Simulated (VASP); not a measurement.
# ZnAs2C (P3m1) in VASP: further runs

The runs below take ZnAs2C through single point, relaxation of cell and atoms, with PBE.

All numbers are computed with VASP 6.6.1; they aren't measurements. Logs are shortened: lines on timing, memory, paths and dates and some standing lists are left out, and cuts for length are marked.

## 1. The cell of the first run

The structure is trigonal, space group P3m1 (No. 156). Conventional cell: a = 3.618 Å, b = 3.618 Å, c = 6.272 Å, α = 90.00°, β = 90.00°, γ = 120.00°. Within 3.1 Å of Zn (site symmetry 3m) lie 4 As at 2.38 to 2.45 Å. C (site symmetry 3m) has 4 As at 1.97 to 2.20 Å within 2.6 Å. As (site symmetry 3m) has 3 C at 2.20 Å and 1 Zn at 2.45 Å within 2.9 Å. Within 2.6 Å of As (site symmetry 3m) lie 1 C at 1.97 Å and 3 Zn at 2.38 Å.

## 2. Single point, PBE

Contents of INCAR:

```
SYSTEM = ZnAs2C
ALGO = Normal
EDIFF = 1E-6
ENCUT = 520
GGA = PE
ISIF = 2
ISMEAR = -1
LASPH = .True.
LCHARG = .False.
LREAL = .False.
LWAVE = .False.
NBANDS = 21
NELM = 100
PREC = Accurate
SIGMA = 0.02
```

Contents of KPOINTS:

```
k-points
0
Gamma
  12 12 4
  0 0 0
```

Contents of POSCAR:

```
ZnAs2C
1.0
    3.6178393262      0.0000000000      0.0000000000
   -1.8089196631      3.1331407633      0.0000000000
    0.0000000000      0.0000000000      6.2720187215
Zn C As
1 1 2
Direct
    0.3333333333      0.6666666667      0.0094060749
    0.6666666667      0.3333333333      0.5128604914
    0.3333333333      0.6666666667      0.4003635653
    0.6666666667      0.3333333333      0.8273698684
```

Potentials or basis: VASP PAW PBE potentials, release 64 (Zn, C, As).

Run with:

```console
$ cat potpaw_PBE.64/Zn/POTCAR potpaw_PBE.64/C/POTCAR potpaw_PBE.64/As/POTCAR > POTCAR
$ mpirun -np 1 vasp_std > vasp.out
```

OUTCAR:

```text
SYSTEM = ZnAs2C
   EDIFF = 1E-6
   ENCUT = 520
   GGA = PE
   ISIF = 2
   ISMEAR = -1
   LASPH = .True.
   LREAL = .False.
   NELM = 100
   PREC = Accurate

 ion  position               nearest neighbor table
   1  0.333  0.667  0.009-   4 2.38   4 2.38   4 2.38   3 2.45
   2  0.667  0.333  0.513-   4 1.97   3 2.20   3 2.20   3 2.20
   3  0.333  0.667  0.400-   2 2.20   2 2.20   2 2.20   1 2.45
   4  0.667  0.333  0.827-   2 1.97   1 2.38   1 2.38   1 2.38

  LATTYP: Found a hexagonal cell.
 ALAT       =     3.6178393262
 C/A-ratio  =     1.7336366146

  Lattice vectors:

 A1 = (   3.6178393262,   0.0000000000,   0.0000000000)
 A2 = (  -1.8089196631,   3.1331407633,   0.0000000000)
 A3 = (   0.0000000000,   0.0000000000,   6.2720187215)

Analysis of symmetry for initial positions (statically):
=====================================================================
 Subroutine PRICEL returns:
 Original cell was already a primitive cell.

 Routine SETGRP: Setting up the symmetry group for a
 hexagonal supercell.

 Subroutine GETGRP returns: Found  6 space group operations
 (whereof  6 operations were pure point group operations)
 out of a pool of 24 trial point group operations.

The static configuration has the point symmetry C_3v.

Analysis of symmetry for dynamics (positions and initial velocities):
=====================================================================
 Subroutine PRICEL returns:
 Original cell was already a primitive cell.

 Routine SETGRP: Setting up the symmetry group for a
 hexagonal supercell.

 Subroutine GETGRP returns: Found  6 space group operations
 (whereof  6 operations were pure point group operations)
 out of a pool of 24 trial point group operations.

The dynamic configuration has the point symmetry C_3v.

 Subroutine INISYM returns: Found  6 space group operations
 (whereof  6 operations are pure point group operations),
 and found     1 'primitive' translations

----------------------------------------------------------------------------------------

                                     Primitive cell

  volume of cell :      71.0946

  direct lattice vectors                    reciprocal lattice vectors
     3.617839326  0.000000000  0.000000000     0.276408074  0.159584276  0.000000000
    -1.808919663  3.133140763  0.000000000     0.000000000  0.319168552  0.000000000
     0.000000000  0.000000000  6.272018722     0.000000000  0.000000000  0.159438300

  length of vectors
     3.617839326  3.617839326  6.272018722     0.319168552  0.319168552  0.159438300

  position of ions in fractional coordinates (direct lattice)
     0.333333333  0.666666667  0.009406075
     0.666666667  0.333333333  0.512860491
     0.333333333  0.666666667  0.400363565
     0.666666667  0.333333333  0.827369868

  ion indices of the primitive-cell ions
   primitive index   ion index
                 1           1
                 2           2
                 3           3
                 4           4

----------------------------------------------------------------------------------------

 KPOINTS: k-points

Automatic generation of k-mesh.
 Grid dimensions read from file:
 generate k-points for:   12   12    4

 Generating k-lattice:

  Cartesian coordinates                     Fractional coordinates (reciprocal lattice)
     0.023034006  0.013298690  0.000000000     0.083333333  0.000000000  0.000000000
     0.000000000  0.026597379  0.000000000     0.000000000  0.083333333  0.000000000
     0.000000000  0.000000000  0.039859575     0.000000000  0.000000000  0.250000000

  Length of vectors
     0.026597379  0.026597379  0.039859575

  Shift w.r.t. Gamma in fractional coordinates (k-lattice)
     0.000000000  0.000000000  0.000000000

 Subroutine IBZKPT returns following result:
 ===========================================

 Found     69 irreducible k-points:

 Following reciprocal coordinates:
            Coordinates               Weight
  0.000000  0.000000  0.000000      1.000000
  0.083333  0.000000  0.000000      6.000000
  0.166667 -0.000000  0.000000      6.000000
  0.250000 -0.000000  0.000000      6.000000
  0.333333 -0.000000  0.000000      6.000000
  0.416667 -0.000000  0.000000      6.000000
[... 16 lines left out ...]
  0.166667 -0.000000  0.250000      6.000000
  0.000000  0.166667  0.250000      6.000000
 [... further k-points ...]
   k-points           NKPTS =     69   k-points in BZ     NKDIM =     69   number of bands    NBANDS=     21
   number of dos      NEDOS =    301   number of ions     NIONS =      4
   total plane-waves  NPLWV =  37632
   dimension x,y,z NGX =    28 NGY =   28 NGZ =   48
   dimension x,y,z NGXF=    56 NGYF=   56 NGZF=   96
   ions per type =               1   1   2
   NGX,Y,Z   is equivalent  to a cutoff of  12.87, 12.87, 12.72 a.u.
   NGXF,Y,Z  is equivalent  to a cutoff of  25.73, 25.73, 25.45 a.u.
 SYSTEM =  ZnAs2C
   PREC   = accura    normal or accurate (medium, high low for compatibility)
   ISTART =      0    job   : 0-new  1-cont  2-samecut
   ICHARG =      2    charge: 1-file 2-atom 10-const
   ISPIN  =      1    spin polarized calculation?
   LNONCOLLINEAR =      F non collinear calculations
   LSORBIT =      F    spin-orbit coupling
   LASPH  =      T    aspherical Exc in radial PAW
   ENCUT  =  520.0 eV  38.22 Ry    6.18 a.u.   6.73  6.73 11.66*2*pi/ulx,y,z
   NELM   =    100;   NELMIN=  2; NELMDL= -5     # of ELM steps
   EDIFF  = 0.1E-05   stopping-criterion for ELM
   LREAL  =      F    real-space projection
   EDIFFG = 0.1E-04   stopping-criterion for IOM
   NSW    =      0    number of steps for IOM
   IBRION =     -1    ionic relax: 0-MD 1-quasi-New 2-CG
   NFREE  =      0    steps in history (QN), initial steepest desc. (CG)
   ISIF   =      2    stress and relaxation
   ISYM   =      2    0-nonsym 1-usesym 2-fastsym
   POTIM  = 0.5000    time-step for ionic-motion
   TEBEG  =    0.0;   TEEND  =   0.0 temperature during run
   PSTRESS=    0.0 pullay stress
   NELECT =      26.0000    total number of electrons
   NUPDOWN=      -1.0000    fix difference up-down
   EMIN   =  10.00;   EMAX   =-10.00  energy-range for DOS
   EFERMI =   0.00;   METHOD = LEGACY
   ISMEAR =    -1;   SIGMA  =   0.02  broadening in eV -4-tet -1-fermi 0-gaus
   EFERMI_NEDOS =   21; number of points for ismear=-14 and -15
   IALGO  =     38    algorithm
   IMIX   =      4    mixing-type and parameters
     AMIX     =   0.40;   BMIX     =  1.00
     AMIX_MAG =   1.60;   BMIX_MAG =  1.00
  volume/ion in A,a.u.               =      17.77       119.94
  Fermi-wavevector in a.u.,A,eV,Ry     =   1.170722  2.212344 18.648008  1.370590
  Thomas-Fermi vector in A             =   2.307176
   LORBIT       =      0    0 simple, 1 ext, 2 COOP (PROOUT), +10 PAW based schemes
   GGA     = PE    functional components
   LHFCALC =     F    Hartree Fock is set to
   AEXX    =    0.0000 exact exchange contribution
   IVDW    =     0    specifies the selected vdW correction
   LEPSILON=     F    determine dielectric tensor
   LRPA    =     F    only Hartree local field effects (RPA)
 non-spin polarized calculation
  energy-cutoff  :      520.00
  volume of cell :       71.09
 maximum number of plane-waves:      1944
 NGX is ok and might be reduce to    28
   NGX = 13   NGY = 13   NGZ = 23

 number of electron      25.9999995 magnetization

 Free energy of the ion-electron system (eV)
  ---------------------------------------------------
  ext. energy  EPLUGINS =         0.00000000
  ---------------------------------------------------
  free energy    TOTEN  =       -16.77923058 eV

  energy without entropy =      -16.77622444  energy(sigma->0) =      -16.77772751

 E-fermi :   4.3077     XC(G=0): -10.0479

 val. band max:        4.2789725423   @ k =   0.2500  -0.0000   0.0000
 cond. band min:       4.3099845855   @ k =   0.1667  -0.0000   0.5000
 fundamental gap:      0.0310120432
 Fermi energy:         4.3076725618

 k-point     1 :       0.0000    0.0000    0.0000
  band No.  band energies     occupation
      1     -10.9399      2.00000
      2      -7.7041      2.00000
      3      -4.3775      2.00000
      4      -3.3317      2.00000
      5      -3.3317      2.00000
      6      -3.2609      2.00000
[... 13 lines left out ...]
     20      11.6149      0.00000
     21      11.9624      0.00000

 k-point     2 :       0.0833    0.0000    0.0000
  band No.  band energies     occupation
      1     -10.8606      2.00000
      2      -7.6432      2.00000
      3      -4.3601      2.00000
      4      -3.3312      2.00000
      5      -3.3234      2.00000
      6      -3.2563      2.00000
[... 13 lines left out ...]
     20      11.8517      0.00000
     21      12.3147      0.00000

 k-point     3 :       0.1667   -0.0000    0.0000
  band No.  band energies     occupation
      1     -10.6265      2.00000
      2      -7.4731      2.00000
      3      -4.3588      2.00000
      4      -3.3251      2.00000
      5      -3.3025      2.00000
      6      -3.2392      2.00000
[... 13 lines left out ...]
     20      11.6679      0.00000
     21      12.2434      0.00000

 k-point     4 :       0.2500   -0.0000    0.0000
  band No.  band energies     occupation
      1     -10.2519      2.00000
      2      -7.2406      2.00000
      3      -4.5241      2.00000
      4      -3.3204      2.00000
      5      -3.2801      2.00000
      6      -3.1842      2.00000
[... 13 lines left out ...]
     20      11.8262      0.00000
     21      12.4531      0.00000

 k-point     5 :       0.3333   -0.0000    0.0000
  band No.  band energies     occupation
      1      -9.7717      2.00000
      2      -7.0528      2.00000
      3      -4.9237      2.00000
      4      -3.3294      2.00000
      5      -3.2663      2.00000
      6      -3.1124      2.00000
[... 13 lines left out ...]
     20      11.7740      0.00000
     21      12.7735      0.00000

 k-point     6 :       0.4167   -0.0000    0.0000
  band No.  band energies     occupation
      1      -9.2800      2.00000
      2      -7.0682      2.00000
      3      -5.2809      2.00000
      4      -3.3365      2.00000
      5      -3.2613      2.00000
      6      -3.0947      2.00000
[... 13 lines left out ...]
     20      11.9266      0.00000
     21      13.1314      0.00000

 k-point     7 :       0.5000   -0.0000    0.0000
  band No.  band energies     occupation
      1      -9.0322      2.00000
      2      -7.1738      2.00000
      3      -5.3857      2.00000
      4      -3.3384      2.00000
      5      -3.2605      2.00000
      6      -3.0914      2.00000
[... 13 lines left out ...]
     20      12.1481      0.00000
     21      13.0884      0.00000
[... 291 lines left out ...]
      1     -10.8808      2.00000
      2      -7.9957      2.00000
      3      -4.0507      2.00000
      4      -3.3325      2.00000
      5      -3.3325      2.00000
      6      -3.0893      2.00000
[... 13 lines left out ...]
     20      11.2561      0.00000
     21      12.2509      0.00000

 k-point    21 :       0.0833    0.0000    0.2500
  band No.  band energies     occupation
      1     -10.8020      2.00000
      2      -7.9303      2.00000
      3      -4.0505      2.00000
      4      -3.3322      2.00000
      5      -3.3248      2.00000
      6      -3.0980      2.00000
[... 13 lines left out ...]
     20      11.5640      0.00000
     21      12.6106      0.00000

 k-point    22 :       0.0000    0.0833    0.2500
  band No.  band energies     occupation
      1     -10.8020      2.00000
      2      -7.9304      2.00000
      3      -4.0501      2.00000
      4      -3.3330      2.00000
      5      -3.3241      2.00000
      6      -3.0996      2.00000
[... 13 lines left out ...]
     20      11.4607      0.00000
     21      12.6295      0.00000

 k-point    23 :       0.1667   -0.0000    0.2500
  band No.  band energies     occupation
      1     -10.5695      2.00000
      2      -7.7456      2.00000
      3      -4.0926      2.00000
      4      -3.3276      2.00000
      5      -3.3051      2.00000
      6      -3.1130      2.00000
[... 13 lines left out ...]
     20      11.9614      0.00000
     21      12.1746      0.00000

 k-point    24 :       0.0000    0.1667    0.2500
  band No.  band energies     occupation
      1     -10.5695      2.00000
      2      -7.7458      2.00000
      3      -4.0893      2.00000
      4      -3.3288      2.00000
      5      -3.3037      2.00000
      6      -3.1251      2.00000
[... 13 lines left out ...]
     20      11.9318      0.00000
     21      12.5464      0.00000

 [... further k-points ...]
[... 5 lines left out ...]
  --------------------------------------------------------------------------------------
  -------------------------------------------------------------------------------------
  Total        0.1203985      0.1203985      0.2464314     -0.0000000      0.0000000      0.0000000
  in kB        2.7132843      2.7132843      5.5535415     -0.0000000      0.0000000      0.0000000
  external PRESSURE =       3.6600367 kB  Pullay stress =       0.0000000 kB

 VOLUME and BASIS-vectors are now :
 -----------------------------------------------------------------------------
  energy-cutoff  :      520.00
  volume of cell :       71.09
      direct lattice vectors                 reciprocal lattice vectors
     3.617839326  0.000000000  0.000000000     0.276408074  0.159584276  0.000000000
    -1.808919663  3.133140763  0.000000000     0.000000000  0.319168552  0.000000000
     0.000000000  0.000000000  6.272018722     0.000000000  0.000000000  0.159438300

 POSITION                                       TOTAL-FORCE (eV/Angst)
 -----------------------------------------------------------------------------------
     -0.00000      2.08876      0.05900        -0.000000      0.000000      0.017865
      1.80892      1.04438      3.21667         0.000000     -0.000000     -0.059509
     -0.00000      2.08876      2.51109         0.000000     -0.000000      0.003144
      1.80892      1.04438      5.18928         0.000000     -0.000000      0.038500
 -----------------------------------------------------------------------------------
    total drift:                               -0.000003      0.000001      0.000364

  FREE ENERGIE OF THE ION-ELECTRON SYSTEM (eV)
  ---------------------------------------------------
  free  energy   TOTEN  =       -16.7792305757 eV

  energy  without entropy=      -16.7762244372  energy(sigma->0) =      -16.77772751
```

Run time: 1.9 min. Hardware: 1 thread of Intel Xeon Platinum 8259CL at 2.50GHz (Skylake/Cascade Lake), shared host; peak memory 0.25 GiB.

Results:

| Quantity | Value |
| --- | --- |
| Free energy | -16.7792 eV |
| Pressure | 0.4 GPa |
| Largest force | 0.060 eV/Å |
| Band gap on the k mesh | zero (band 13 reaches 5.62 eV, above the bottom of band 14 at 3.89 eV) |

Forces in eV/Å, atoms in the order of the input:
```
Zn   0.000  0.000  0.018
C    0.000  0.000 -0.060
As   0.000  0.000  0.003
As   0.000  0.000  0.038
```

Levels at points of the mesh, in eV from the Fermi level:
| k point | band 11 | band 12 | band 13 | band 14 | band 15 | band 16 |
| --- | --- | --- | --- | --- | --- | --- |
| (0.00, 0.00, 0.00) | -2.10 | -1.37 | 1.31 | 1.31 | 2.05 | 2.32 |
| (0.50, 0.00, 0.00) | -4.50 | -3.49 | -0.25 | -0.17 | 2.93 | 3.65 |
| (0.00, 0.00, 0.50) | -3.04 | -1.35 | 0.89 | 0.89 | 2.77 | 2.77 |
| (0.50, 0.00, 0.50) | -4.16 | -2.41 | -0.72 | -0.30 | 1.27 | 2.94 |

## 3. Relaxation of cell and atoms, PBE

This run uses another cell than the first one, of 15.08 Å³/atom, 0.848 times its volume.

Contents of INCAR:

```
SYSTEM = ZnAs2C
ALGO = Normal ; EDIFF = 1E-6
EDIFFG = -0.005 ; ENCUT = 600
GGA = PE ; IBRION = 2
ISIF = 3 ; ISMEAR = -1
LASPH = .TRUE. ; LCHARG = .FALSE.
LREAL = .FALSE. ; LWAVE = .FALSE.
NELM = 100 ; NSW = 80
PREC = Accurate ; SIGMA = 0.02
```

Contents of KPOINTS:

```
k-points
0
G
  12 12 4
  0 0 0
```

Contents of POSCAR:

```
ZnAs2C
1.0
    3.4937888698      0.0000000000      0.0000000000
   -1.7468944349      3.0257099167      0.0000000000
    0.0000000000      0.0000000000      5.7053572244
Zn C As
1 1 2
Direct
    0.3333333333      0.6666666667      0.0000000000
    0.6666666667      0.3333333333      0.5000000000
    0.3333333333      0.6666666667      0.3750000000
    0.6666666667      0.3333333333      0.8750000000
```

Potentials or basis: VASP PAW PBE potentials, release 64 (Zn, C, As).

Run with:

```console
$ cat potpaw_PBE.64/Zn/POTCAR potpaw_PBE.64/C/POTCAR potpaw_PBE.64/As/POTCAR > POTCAR
$ mpirun -np 1 vasp_std > vasp.out
```

Run time: 15 min. Hardware: 1 thread of Intel Xeon Platinum 8259CL at 2.50GHz (Skylake/Cascade Lake), shared host; peak memory 0.27 GiB.

It converged, with:

```yaml
Free_energy: -16.7775 eV
Relaxed_volume: 17.84 Å³/atom
Relaxed_cell: a = 3.621 Å, b = 3.621 Å, c = 6.285 Å, α = 90.00°, β = 90.00°, γ = 120.00°
Space_group_after_relaxing_to_0.05_Å: P3m1 (No. 156)
Energy_gained_by_relaxing: 381.1 meV/atom
Ionic_steps: 15
Pressure_after_relaxing: 0.0 GPa
Largest_force_after_relaxing: 0.004 eV/Å
Band_gap_on_the_k_mesh: zero (band 13 reaches 5.58 eV, above the bottom of band 14 at 3.86 eV)
```

Forces on the atoms (eV/Å):
```
Zn   0.000  0.000 -0.001
C    0.000  0.000 -0.002
As   0.000  0.000  0.004
As   0.000  0.000 -0.001
```

Step by step:
```csv
step,energy change (eV),largest force (eV/Å),pressure (GPa),volume (Å³)
1,0.0000,4.2660,23.97,60.31
2,-1.1889,0.7091,-7.68,82.23
3,-1.3650,1.3423,-2.78,74.84
4,-1.3648,1.3796,-2.49,74.53
5,-1.4658,0.2451,-0.02,72.47
6,-1.4666,0.3003,0.31,72.28
7,-1.5041,0.3870,0.28,71.91
8,-1.5106,0.4522,0.36,71.65
9,-1.5212,0.1579,-0.43,72.01
10,-1.5218,0.1116,-0.66,72.12
11,-1.5241,0.0697,0.06,71.33
12,-1.5241,0.0703,0.07,71.33
13,-1.5242,0.0463,-0.01,71.35
14,-1.5243,0.0168,0.02,71.34
15,-1.5243,0.0045,0.00,71.37
```

Final structure:
```
Zn C As
1.0
     3.62125    0.00000    0.00000
    -1.81063    3.13610    0.00000
     0.00000    0.00000    6.28468
Zn C As
1 1 2
Cartesian
  0.0000 2.0907 0.0610
  1.8106 1.0454 3.2210
  0.0000 2.0907 2.5166
  1.8106 1.0454 5.1996
```

Levels at points of the mesh, in eV from the Fermi level:
```tsv
k point	band 10	band 11	band 12	band 13	band 14	band 15	band 16	band 17
(0.00, 0.00, 0.00)	-3.09	-2.12	-1.35	1.31	1.31	2.01	2.32	2.32
(0.50, 0.00, 0.00)	-5.05	-4.48	-3.47	-0.25	-0.17	2.92	3.63	3.80
(0.00, 0.00, 0.50)	-3.03	-3.03	-1.36	0.90	0.90	2.77	2.77	3.07
(0.50, 0.00, 0.50)	-4.36	-4.15	-2.40	-0.71	-0.30	1.26	2.93	4.17
```

Caveat: the volume moved by over 15 % at a fixed basis, so the end points are rough.
